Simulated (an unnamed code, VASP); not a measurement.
# One calculation of CsSnBr3, two programs

File INCAR:

```
SYSTEM = CsSnBr3
  PREC = Accurate
  ENCUT = 500
  EDIFF = 1E-6
  ISMEAR = -1
  SIGMA = 0.05
  LREAL = .False.
  LASPH = .True.
  NELM = 120
  ALGO = Normal
  ISIF = 2
  LWAVE = .False.
  LCHARG = .True.
  GGA = PS
  LELF = .True.
  LVHAR = .True.
  NBANDS = 30
  GGA_COMPAT = .False.
```

File KPOINTS:

```
Automatic mesh
0
Gamma
  5 5 5
  0 0 0
```

File POSCAR:

```
CsSnBr3
1.0
    5.7198087843      0.0000000000      0.0000000000
    0.0000000000      5.7198087843      0.0000000000
    0.0000000000      0.0000000000      5.7198087843
Cs Sn Br
1 1 3
Direct
    0.0000000000      0.0000000000      0.0000000000
    0.5000000000      0.5000000000      0.5000000000
    0.0000000000      0.5000000000      0.5000000000
    0.5000000000      0.5000000000      0.0000000000
    0.5000000000      0.0000000000      0.5000000000
```

File input.yaml:

```yaml
crystal:
  lattice:
    - [5.7198087843, 0.0, 0.0]
    - [0.0, 5.7198087843, 0.0]
    - [0.0, 0.0, 5.7198087843]
  atoms:
    - { symbol: Cs, position: [0.0, 0.0, 0.0] }
    - { symbol: Sn, position: [0.5, 0.5, 0.5] }
    - { symbol: Br, position: [0.0, 0.5, 0.5] }
    - { symbol: Br, position: [0.5, 0.5, 0.0] }
    - { symbol: Br, position: [0.5, 0.0, 0.5] }
kpoints:
  mp_grid: { grid: [5, 5, 5] }
scf:
  occupations: { method: fermi_dirac, width: 0.05 }
hamiltonian:
  xc: pbesol
  pseudopotentials: { kind: all_electron, lapw: { basis_error: 0.001 } }
output:
  forces: true
  stress: true
  eigenvalues: true
```

Change from the starting cell: volume scaled by 0.94.

Alike in both runs: task single point; functional PBEsol; k mesh 5 × 5 × 5; occupations fermi-dirac, width 0.05 eV; no spin polarisation.

|  | VASP | unnamed code |
| --- | --- | --- |
| version | VASP 6.6.1 | unnamed code |
| potentials or method | VASP PAW PBE potentials, release 64 (Cs_sv, Sn_d, Br), cutoff 500 eV | all-electron LAPW, scalar-relativistic |

|  | VASP | unnamed code | unnamed code less VASP |
| --- | --- | --- | --- |
| gap on the k mesh at the Fermi level (eV) | 1.73 | 1.73 | +0.002 |
| least direct gap on the mesh (eV) | 1.73 | 1.73 | +0.002 |
| pressure (GPa) | 0.4 | 0.4 | 0.00 |

VASP's potentials were made for PBE, not for PBEsol. The unnamed code ran all-electron here, and VASP with PAW potentials.

Neither program's run includes spin-orbit coupling.

Time and hardware:

|  | VASP | unnamed code |
| --- | --- | --- |
| wall time | not given | 5.7 s |
| run on | 1 core | 4 threads |
| processor | Intel Xeon 8259CL | AMD EPYC 7R13 (Zen 3) |
| launch command | `mpirun -np 1 vasp_std > vasp.out` | `dft run input.yaml --threads 4 --pin off --max-ram 12288MiB --backend cpu --events-out ev --progress --plain --runs-dir out` |

Each time is that of a single run on a host shared with other jobs, which can slow it. A run may also have computed things that aren't shown. The unnamed code was a development build.
